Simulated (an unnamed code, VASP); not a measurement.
## RbZnBr3 in VASP and in the unnamed code

The input POSCAR:

```
RbZnBr3
1.0
    5.1436501274      0.0000000000      0.0000000000
    0.0000000000      5.2486225789      0.0000000000
    0.0000000000      0.0000000000      5.2486225789
Rb Zn Br
1 1 3
Direct
    0.0000000000      0.0000000000      0.0000000000
    0.5000000000      0.5000000000      0.5000000000
    0.5000000000      0.5000000000      0.0000000000
    0.5000000000      0.0000000000      0.5000000000
    0.0000000000      0.5000000000      0.5000000000
```

File INCAR.step1:

```
PREC     = Accurate       # precision mode
ENCUT    = 520            # plane-wave cutoff, eV
ISMEAR   = 0              # smearing method
SIGMA    = 0.01           # smearing width, eV
LREAL    = F              # projectors in reciprocal space
LASPH    = T              # aspherical terms in the spheres
NELM     = 80             # most SCF steps
NBANDS   = 29             # bands
GGA      = PE             # functional
ALGO     = Normal         # electronic algorithm
EDIFF    = 1E-4           # SCF threshold, eV
LWAVE    = T              # write WAVECAR
LCHARG   = F              # write CHGCAR
```

INCAR.step2

```
PREC     = Accurate       # precision mode
ENCUT    = 520            # plane-wave cutoff, eV
EDIFF    = 1E-7           # SCF threshold, eV
ISMEAR   = 0              # smearing method
SIGMA    = 0.01           # smearing width, eV
LREAL    = F              # projectors in reciprocal space
LASPH    = T              # aspherical terms in the spheres
NELM     = 80             # most SCF steps
ALGO     = Normal         # electronic algorithm
ISIF     = 2              # what is computed and relaxed
LWAVE    = F              # write WAVECAR
LCHARG   = T              # write CHGCAR
METAGGA  = R2SCAN         # meta-GGA
LMIXTAU  = T            
LELF     = T              # ELF
LVHAR    = T            
NBANDS   = 29             # bands
ISTART   = 1
```

The input KPOINTS:

```
Automatic mesh
0
Gamma
  6 6 6
```

Input for the unnamed code:

```yaml
crystal:
  lattice:
    - [5.1436501274, 0.0, 0.0]
    - [0.0, 5.2486225789, 0.0]
    - [0.0, 0.0, 5.2486225789]
  atoms:
    - { symbol: Rb, position: [0.0, 0.0, 0.0] }
    - { symbol: Zn, position: [0.5, 0.5, 0.5] }
    - { symbol: Br, position: [0.5, 0.5, 0.0] }
    - { symbol: Br, position: [0.5, 0.0, 0.5] }
    - { symbol: Br, position: [0.0, 0.5, 0.5] }
kpoints:
  mp_grid: { grid: [6, 6, 6] }
  band_path:
    path: [[0.0, 0.0, 0.0], [0.0, 0.5, 0.0], [0.5, 0.5, 0.0], [0.5, 0.5, 0.5]]
    npoints: 1
hamiltonian:
  xc: r2scan
scf:
  occupations: { method: fixed }
  n_extra_bands: 5
output:
  forces: true
  stress: true
  eigenvalues: true
```

Change from the starting cell: uniaxial_x strain -2.0%.

Alike in both runs: task single point; functional r2SCAN; k mesh 6 × 6 × 6; no spin polarisation.

|  | VASP | unnamed code |
| --- | --- | --- |
| version | VASP 6.6.1 | unnamed code |
| potentials or method | VASP PAW PBE potentials, release 64 (Rb_sv, Zn, Br) | plane waves, PAW |
| plane-wave cutoff (eV) | 520 | 500 |
| occupations | gaussian, width 0.01 eV | fixed |
| valence electrons in the cell | 42 | 42 |

The unnamed code gave:

| Property | Result |
| --- | --- |
| gap on the k mesh at the Fermi level (eV) | 0.81 |
| pressure (GPa) | 0.8 |
| traceless stress, the component that is largest in VASP (GPa) | 0.45 |

Problem. Which values does VASP return?

Solution. gap on the k mesh at the Fermi level (eV): 0.80; pressure (GPa): 0.8; traceless stress, the component that is largest in VASP (GPa): 0.45.

VASP's potentials were made for PBE, not for r2SCAN.

How long it took:

|  | VASP | unnamed code |
| --- | --- | --- |
| wall time | not given | 5.6 s |
| run on | 1 core | 2 threads |
| processor | Intel Xeon 6975P-C (Granite Rapids) | not recorded |
| launch command | `mpirun -np 1 vasp_std > vasp.out` | `dft run input.yaml --threads 2 --pin off --max-ram 2211MiB --backend cpu --events-out ev --progress --plain --runs-dir out` |

Each time is that of a single run on a host shared with other jobs, which can slow it. A time includes anything else that the run computed. The unnamed code was a development build. These times show the scale of the cost.
